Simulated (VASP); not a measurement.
# Ta2S (P4/mmm) in VASP: a series of runs

The runs below take Ta2S through single point, with PBE-based screened hybrid with 40 % exact exchange, PBE-based screened hybrid with 50 % exact exchange.

All numbers are computed with VASP 6.6.1; they aren't measurements. Logs are shortened: lines on timing, memory, paths and dates and some standing lists are left out, and cuts for length are marked.

### 1 The cell of the first run

The structure is tetragonal, space group P4/mmm (No. 123). The conventional cell has a = 2.805 Å, b = 2.805 Å, c = 7.534 Å, α = 90.00°, β = 90.00°, γ = 90.00°. Ta (site symmetry 4mm) has 1 S at 2.37 Å and 5 Ta at 2.80 Å within 3.1 Å. Within 3.1 Å of S (site symmetry 4/mmm) lie 2 Ta at 2.37 Å and 4 S at 2.80 Å.

### 2 Single point, PBE-based screened hybrid with 40 % exact exchange

The input, POSCAR:

```
Ta2S
1.0
    2.8048100000      0.0000000000      0.0000000000
    0.0000000000      2.8048100000      0.0000000000
    0.0000000000      0.0000000000      7.5337200000
Ta S
2 1
Direct
    0.5000000000      0.5000000000      0.1859300000
    0.5000000000      0.5000000000      0.8140700000
    0.5000000000      0.5000000000      0.5000000000
```

The input, INCAR.step1:

```
  PREC = Accurate
  ENCUT = 520
  EDIFF = 1E-5
  ISMEAR = -1
  SIGMA = 0.05
  LREAL = F
  LASPH = T
  NELM = 60
  ALGO = Normal
  ISIF = 2
  LWAVE = T
  LCHARG = F
  NBANDS = 21
  GGA = PE
```

The input, INCAR.step2:

```
  PREC = Accurate
  ENCUT = 520
  EDIFF = 1E-6
  ISMEAR = -1
  SIGMA = 0.05
  LREAL = F
  LASPH = T
  NELM = 60
  ALGO = Normal
  ISIF = 2
  LWAVE = F
  LCHARG = F
  GGA = PE
  LHFCALC = T
  AEXX = 0.4
  HFSCREEN = 0.2
  PRECFOCK = Normal
  NBANDS = 21
  ISTART = 1
```

The input, KPOINTS:

```
Automatic mesh
0
Gamma
  5 5 2
```

Potentials or basis: VASP PAW PBE potentials, release 64 (Ta_pv, S).

On the command line:

```
$ cat potpaw_PBE.64/Ta_pv/POTCAR potpaw_PBE.64/S/POTCAR > POTCAR
$ cp INCAR.step1 INCAR
$ mpirun -np 1 vasp_std > vasp.out
$ cp INCAR.step2 INCAR
$ mpirun -np 1 vasp_std > vasp.out
```

OUTCAR:

```text
PREC = Accurate
   ENCUT = 520
   EDIFF = 1E-6
   ISMEAR = -1
   LREAL = F
   LASPH = T
   NELM = 60
   ISIF = 2
   GGA = PE
   LHFCALC = T
   AEXX = 0.4
   HFSCREEN = 0.2
   PRECFOCK = Normal
   ISTART = 1

 ion  position               nearest neighbor table
   1  0.500  0.500  0.186-   3 2.37   2 2.80
   2  0.500  0.500  0.814-   3 2.37   1 2.80
   3  0.500  0.500  0.500-   1 2.37   2 2.37

  LATTYP: Found a simple tetragonal cell.
 ALAT       =     2.8048100000
 C/A-ratio  =     2.6860001212

  Lattice vectors:

 A1 = (   2.8048100000,   0.0000000000,   0.0000000000)
 A2 = (   0.0000000000,   2.8048100000,   0.0000000000)
 A3 = (   0.0000000000,   0.0000000000,   7.5337200000)

Analysis of symmetry for initial positions (statically):
=====================================================================
 Subroutine PRICEL returns:
 Original cell was already a primitive cell.

 Routine SETGRP: Setting up the symmetry group for a
 simple tetragonal supercell.

 Subroutine GETGRP returns: Found 16 space group operations
 (whereof 16 operations were pure point group operations)
 out of a pool of 16 trial point group operations.

The static configuration has the point symmetry D_4h.

Analysis of symmetry for dynamics (positions and initial velocities):
=====================================================================
 Subroutine PRICEL returns:
 Original cell was already a primitive cell.

 Routine SETGRP: Setting up the symmetry group for a
 simple tetragonal supercell.

 Subroutine GETGRP returns: Found 16 space group operations
 (whereof 16 operations were pure point group operations)
 out of a pool of 16 trial point group operations.

The dynamic configuration has the point symmetry D_4h.

 Subroutine INISYM returns: Found 16 space group operations
 (whereof 16 operations are pure point group operations),
 and found     1 'primitive' translations

----------------------------------------------------------------------------------------

                                     Primitive cell

  volume of cell :      59.2675

  direct lattice vectors                    reciprocal lattice vectors
     2.804810000  0.000000000  0.000000000     0.356530389  0.000000000  0.000000000
     0.000000000  2.804810000  0.000000000     0.000000000  0.356530389  0.000000000
     0.000000000  0.000000000  7.533720000     0.000000000  0.000000000  0.132736550

  length of vectors
     2.804810000  2.804810000  7.533720000     0.356530389  0.356530389  0.132736550

  position of ions in fractional coordinates (direct lattice)
     0.500000000  0.500000000  0.185930000
     0.500000000  0.500000000  0.814070000
     0.500000000  0.500000000  0.500000000

  ion indices of the primitive-cell ions
   primitive index   ion index
                 1           1
                 2           2
                 3           3

----------------------------------------------------------------------------------------

 KPOINTS: Automatic mesh

Automatic generation of k-mesh.
 Grid dimensions read from file:
 generate k-points for:    5    5    2

 Generating k-lattice:

  Cartesian coordinates                     Fractional coordinates (reciprocal lattice)
     0.071306078  0.000000000  0.000000000     0.200000000  0.000000000  0.000000000
     0.000000000  0.071306078  0.000000000     0.000000000  0.200000000  0.000000000
     0.000000000  0.000000000  0.066368275     0.000000000  0.000000000  0.500000000

  Length of vectors
     0.071306078  0.071306078  0.066368275

  Shift w.r.t. Gamma in fractional coordinates (k-lattice)
     0.000000000  0.000000000  0.000000000

 Subroutine IBZKPT returns following result:
 ===========================================

 Found     12 irreducible k-points:

 Following reciprocal coordinates:
            Coordinates               Weight
  0.000000  0.000000  0.000000      1.000000
  0.200000  0.000000  0.000000      4.000000
  0.400000  0.000000  0.000000      4.000000
  0.200000  0.200000  0.000000      4.000000
  0.400000  0.200000  0.000000      8.000000
  0.400000  0.400000  0.000000      4.000000
  0.000000  0.000000  0.500000      1.000000
  0.200000  0.000000  0.500000      4.000000
  0.400000  0.000000  0.500000      4.000000
  0.200000  0.200000  0.500000      4.000000
  0.400000  0.200000  0.500000      8.000000
  0.400000  0.400000  0.500000      4.000000
   k-points           NKPTS =     12   k-points in BZ     NKDIM =     50   number of bands    NBANDS=     21
   number of dos      NEDOS =    301   number of ions     NIONS =      3
   total plane-waves  NPLWV =  32256
   dimension x,y,z NGX =    24 NGY =   24 NGZ =   56
   dimension x,y,z NGXF=    48 NGYF=   48 NGZF=  112
   ions per type =               2   1
   NGX,Y,Z   is equivalent  to a cutoff of  14.23, 14.23, 12.36 a.u.
   NGXF,Y,Z  is equivalent  to a cutoff of  28.45, 28.45, 24.71 a.u.
 SYSTEM =  unknown system
   PREC   = accura    normal or accurate (medium, high low for compatibility)
   ISTART =      1    job   : 0-new  1-cont  2-samecut
   ICHARG =      0    charge: 1-file 2-atom 10-const
   ISPIN  =      1    spin polarized calculation?
   LNONCOLLINEAR =      F non collinear calculations
   LSORBIT =      F    spin-orbit coupling
   LASPH  =      T    aspherical Exc in radial PAW
   ENCUT  =  520.0 eV  38.22 Ry    6.18 a.u.   5.22  5.22 14.01*2*pi/ulx,y,z
   NELM   =     60;   NELMIN=  2; NELMDL=  0     # of ELM steps
   EDIFF  = 0.1E-05   stopping-criterion for ELM
   LREAL  =      F    real-space projection
   EDIFFG = 0.1E-04   stopping-criterion for IOM
   NSW    =      0    number of steps for IOM
   IBRION =     -1    ionic relax: 0-MD 1-quasi-New 2-CG
   NFREE  =      0    steps in history (QN), initial steepest desc. (CG)
   ISIF   =      2    stress and relaxation
   ISYM   =      3    0-nonsym 1-usesym 2-fastsym
   POTIM  = 0.5000    time-step for ionic-motion
   TEBEG  =    0.0;   TEEND  =   0.0 temperature during run
   PSTRESS=    0.0 pullay stress
   NELECT =      28.0000    total number of electrons
   NUPDOWN=      -1.0000    fix difference up-down
   EMIN   =  10.00;   EMAX   =-10.00  energy-range for DOS
   EFERMI =   0.00;   METHOD = LEGACY
   ISMEAR =    -1;   SIGMA  =   0.05  broadening in eV -4-tet -1-fermi 0-gaus
   EFERMI_NEDOS =   21; number of points for ismear=-14 and -15
   IALGO  =     38    algorithm
   IMIX   =      1    mixing-type and parameters
     AMIX     =   0.40;   BMIX     =  1.00
     AMIX_MAG =   1.60;   BMIX_MAG =  1.00
  volume/ion in A,a.u.               =      19.76       133.32
  Fermi-wavevector in a.u.,A,eV,Ry     =   1.275035  2.409466 22.119180  1.625714
  Thomas-Fermi vector in A             =   2.407770
   LORBIT       =      0    0 simple, 1 ext, 2 COOP (PROOUT), +10 PAW based schemes
   GGA     = PE    functional components
   LHFCALC =     T    Hartree Fock is set to
   PRECFOCK=normal    Normal, Fast or Accurate (Low or Medium for compatibility)
   ENCUT4O =  -1.0   cutoff for four orbital integrals eV
   NKREDX  =     1    reduce k-point grid by
   NKREDY  =     1    reduce k-point grid by
   NKREDZ  =     1    reduce k-point grid by
   AEXX    =    0.4000 exact exchange contribution
   HFSCREEN=    0.2000 screening length (either q_TF or 0.3 A-1)
   HFSCREENC=   0.2000 screening length for correlation (either q_TF or 0.3 A-1)
   ENCUTFOCK=  -1.0 apply spherical cutoff to Coloumb kernel
   IVDW    =     0    specifies the selected vdW correction
   LEPSILON=     F    determine dielectric tensor
   LRPA    =     F    only Hartree local field effects (RPA)
 non-spin polarized calculation
  energy-cutoff  :      520.00
  volume of cell :       59.27
 maximum number of plane-waves:      1612
 NGX is ok and might be reduce to    24
  NGX = 16; NGY = 16; NGZ = 48

 number of electron      28.0000003 magnetization

 Free energy of the ion-electron system (eV)
  ---------------------------------------------------
  ext. energy  EPLUGINS =         0.00000000
  ---------------------------------------------------
  free energy    TOTEN  =       -32.24711999 eV

  energy without entropy =      -32.22465055  energy(sigma->0) =      -32.23588527

 E-fermi :   4.9924     XC(G=0):  -8.1393

 val. band max:        4.9770784115   @ k =   0.4000   0.2000   0.0000
 cond. band min:       5.0634262125   @ k =   0.0000   0.0000   0.5000
 fundamental gap:      0.0863478011
 Fermi energy:         4.9923859010

 k-point     1 :       0.0000    0.0000    0.0000
  band No.  band energies     occupation
      1     -33.9009      2.00000
      2     -33.3118      2.00000
      3     -32.5991      2.00000
      4     -32.5991      2.00000
      5     -32.5517      2.00000
      6     -32.5517      2.00000
[... 13 lines left out ...]
     20      10.2574      0.00000
     21      12.3191      0.00000

 k-point     2 :       0.2000    0.0000    0.0000
  band No.  band energies     occupation
      1     -33.8438      2.00000
      2     -33.2726      2.00000
      3     -33.0247      2.00000
      4     -32.9595      2.00000
      5     -32.5671      2.00000
      6     -32.5209      2.00000
[... 13 lines left out ...]
     20      10.7782      0.00000
     21      11.0780      0.00000

 k-point     3 :       0.4000    0.0000    0.0000
  band No.  band energies     occupation
      1     -33.7495      2.00000
      2     -33.6681      2.00000
      3     -33.5791      2.00000
      4     -33.2055      2.00000
      5     -32.5147      2.00000
      6     -32.4711      2.00000
[... 13 lines left out ...]
     20      10.4540      0.00000
     21      10.8356      0.00000

 k-point     4 :       0.2000    0.2000    0.0000
  band No.  band energies     occupation
      1     -33.7891      2.00000
      2     -33.2340      2.00000
      3     -33.0053      2.00000
      4     -32.9597      2.00000
      5     -32.9395      2.00000
      6     -32.8986      2.00000
[... 13 lines left out ...]
     20       8.7352      0.00000
     21       9.2275      0.00000

 k-point     5 :       0.4000    0.2000    0.0000
  band No.  band energies     occupation
      1     -33.6985      2.00000
      2     -33.6103      2.00000
      3     -33.5238      2.00000
      4     -33.1683      2.00000
      5     -32.9125      2.00000
      6     -32.8517      2.00000
[... 13 lines left out ...]
     20       9.9031      0.00000
     21      10.7386      0.00000

 k-point     6 :       0.4000    0.4000    0.0000
  band No.  band energies     occupation
      1     -33.6133      2.00000
      2     -33.5208      2.00000
      3     -33.5060      2.00000
      4     -33.4370      2.00000
      5     -33.4227      2.00000
      6     -33.1065      2.00000
[... 13 lines left out ...]
     20      10.9694      0.00000
     21      11.0447      0.00000

 k-point     7 :       0.0000    0.0000    0.5000
  band No.  band energies     occupation
      1     -33.8936      2.00000
      2     -33.3228      2.00000
      3     -32.5978      2.00000
      4     -32.5978      2.00000
      5     -32.5532      2.00000
      6     -32.5532      2.00000
[... 13 lines left out ...]
     20      11.7154      0.00000
     21      12.3256      0.00000

 k-point     8 :       0.2000    0.0000    0.5000
  band No.  band energies     occupation
      1     -33.8371      2.00000
      2     -33.2825      2.00000
      3     -33.0246      2.00000
      4     -32.9597      2.00000
      5     -32.5662      2.00000
      6     -32.5219      2.00000
[... 13 lines left out ...]
     20      10.6893      0.00000
     21      11.0185      0.00000

 k-point     9 :       0.4000    0.0000    0.5000
  band No.  band energies     occupation
      1     -33.7437      2.00000
      2     -33.6709      2.00000
      3     -33.5767      2.00000
      4     -33.2140      2.00000
      5     -32.5142      2.00000
      6     -32.4718      2.00000
[... 13 lines left out ...]
     20       9.2741      0.00000
     21      10.6778      0.00000

 k-point    10 :       0.2000    0.2000    0.5000
  band No.  band energies     occupation
      1     -33.7830      2.00000
      2     -33.2426      2.00000
      3     -33.0052      2.00000
      4     -32.9588      2.00000
      5     -32.9394      2.00000
      6     -32.8997      2.00000
[... 13 lines left out ...]
     20       9.3423      0.00000
     21      10.3067      0.00000

 k-point    11 :       0.4000    0.2000    0.5000
  band No.  band energies     occupation
      1     -33.6929      2.00000
      2     -33.6114      2.00000
      3     -33.5228      2.00000
      4     -33.1755      2.00000
      5     -32.9116      2.00000
      6     -32.8528      2.00000
[... 13 lines left out ...]
     20      10.0807      0.00000
     21      10.6843      0.00000

 k-point    12 :       0.4000    0.4000    0.5000
  band No.  band energies     occupation
      1     -33.6073      2.00000
      2     -33.5200      2.00000
      3     -33.5049      2.00000
      4     -33.4375      2.00000
      5     -33.4238      2.00000
      6     -33.1131      2.00000
[... 13 lines left out ...]
     20      10.9473      0.00000
     21      11.0738      0.00000

------------------------ aborting loop because EDIFF is reached ----------------------------------------

  FORCE on cell =-STRESS in cart. coord.  units (eV):
  Direction    XX          YY          ZZ          XY          YZ          ZX
  --------------------------------------------------------------------------------------
  -------------------------------------------------------------------------------------
  Total       -1.9344421     -1.9344421      0.0883859      0.0000000      0.0000000      0.0000000
  in kB      -52.2937685    -52.2937685      2.3893361      0.0000000      0.0000000      0.0000000
  external PRESSURE =     -34.0660670 kB  Pullay stress =       0.0000000 kB

 VOLUME and BASIS-vectors are now :
 -----------------------------------------------------------------------------
  energy-cutoff  :      520.00
  volume of cell :       59.27
      direct lattice vectors                 reciprocal lattice vectors
     2.804810000  0.000000000  0.000000000     0.356530389  0.000000000  0.000000000
     0.000000000  2.804810000  0.000000000     0.000000000  0.356530389  0.000000000
     0.000000000  0.000000000  7.533720000     0.000000000  0.000000000  0.132736550

 POSITION                                       TOTAL-FORCE (eV/Angst)
 -----------------------------------------------------------------------------------
      1.40240      1.40240      1.40074        -0.000000      0.000000     -0.019295
      1.40240      1.40240      6.13298         0.000000     -0.000000      0.019295
      1.40240      1.40240      3.76686         0.000000      0.000000      0.000000
 -----------------------------------------------------------------------------------
    total drift:                                0.000000     -0.000000      0.000000

  FREE ENERGIE OF THE ION-ELECTRON SYSTEM (eV)
  ---------------------------------------------------
  free  energy   TOTEN  =       -32.2471199932 eV

  energy  without entropy=      -32.2246505531  energy(sigma->0) =      -32.23588527
```

Run time: 29 min. Hardware: 1 thread of Intel Xeon Platinum 8259CL at 2.50GHz (Skylake/Cascade Lake), shared host; peak memory 0.29 GiB.

What came out:

```yaml
Free_energy: -32.2471 eV
Pressure: -3.4 GPa
Largest_force: 0.019 eV/Å
Band_gap_on_the_k_mesh: zero (bands 14 and 15 overlap by 1.53 eV)
```

Forces on the atoms (eV/Å):
```
Ta   0.000  0.000 -0.019
Ta   0.000  0.000  0.019
S    0.000  0.000  0.000
```

Levels at points of the mesh, in eV from the Fermi level:
| k point | band 10 | band 11 | band 12 | band 13 | band 14 | band 15 | band 16 | band 17 | band 18 | band 19 |
| --- | --- | --- | --- | --- | --- | --- | --- | --- | --- | --- |
| (0.00, 0.00, 0.00) | -4.86 | -3.42 | -2.82 | -2.58 | -0.07 | -0.07 | 4.80 | 4.80 | 5.09 | 5.27 |
| (0.00, 0.00, 0.50) | -5.41 | -3.39 | -2.85 | -1.84 | 0.07 | 0.07 | 3.60 | 3.60 | 4.56 | 6.72 |

Caveat: the k points lie up to 0.45 Å⁻¹ apart, too coarse for converged energies and pressures of a metal; the PAW data sets were made with another functional, which shifts forces and pressure a little; spin-orbit coupling is left out, which moves the levels of the heavy elements.

(Part 1 of 2 ends here.)

The gap in the log of VASP goes by the Fermi energy; the results here count the filled bands.